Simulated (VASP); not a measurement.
Set up this calculation in VASP 6.6.1, as the native input.

| Item | Value |
| --- | --- |
| Task | single point |
| Functional | PBE |
| Potentials or basis | VASP PAW PBE potentials, release 64 (C, Si) |
| Cutoff | 600 eV |
| k mesh | 4 × 4 × 4 |
| Occupations | gaussian, width 0.01 eV |
| Spin | no spin polarisation |
| Dipole correction | no |
| Further INCAR settings | ALGO = Normal; EDIFF = 1e-06; NBANDS = 16 |

The structure of SiC3 lies in POSCAR:

```
SiC3
1.0
    2.7964006874      0.0000000000      0.0000000000
    0.0000000000      2.7964006874      0.0000000000
    0.0000000000      0.0000000000      4.0900436006
C Si
3 1
Direct
    0.5000000000      0.0000000000      0.7862689761
    0.5000000000      0.5000000000      0.0000000000
    0.0000000000      0.5000000000      0.2137310239
    0.0000000000      0.0000000000      0.5000000000
```

These files were run (other wordings do the same):

INCAR

```
SYSTEM = SiC3
ALGO = Normal ; EDIFF = 1E-6
ENCUT = 600 ; GGA = PE
GGA_COMPAT = .False. ; ISIF = 2
ISMEAR = 0 ; LASPH = .True.
LCHARG = .True. ; LELF = .True.
LREAL = .False. ; LVHAR = .True.
LWAVE = .False. ; NBANDS = 16
NELM = 120 ; PREC = Accurate
SIGMA = 0.01
```

KPOINTS

```
k-points
0
Gamma
  4 4 4
  0 0 0
```

Potentials or basis: VASP PAW PBE potentials, release 64 (C, Si).

Run with:

```bash
$ cat potpaw_PBE.64/C/POTCAR potpaw_PBE.64/Si/POTCAR > POTCAR
$ mpirun -np 1 vasp_std > vasp.out
```

Results of the run:

```
Pressure               : 3.4 GPa
Largest force          : 0.310 eV/Å
Band gap on the k mesh : 1.63 eV, indirect (least direct gap 1.85 eV)
```

Caveat: the k points lie up to 0.56 Å⁻¹ apart.

Run time: 9.7 s on 1 thread of Intel Xeon 6975P-C, with other jobs on the host, peak memory 0.15 GiB.
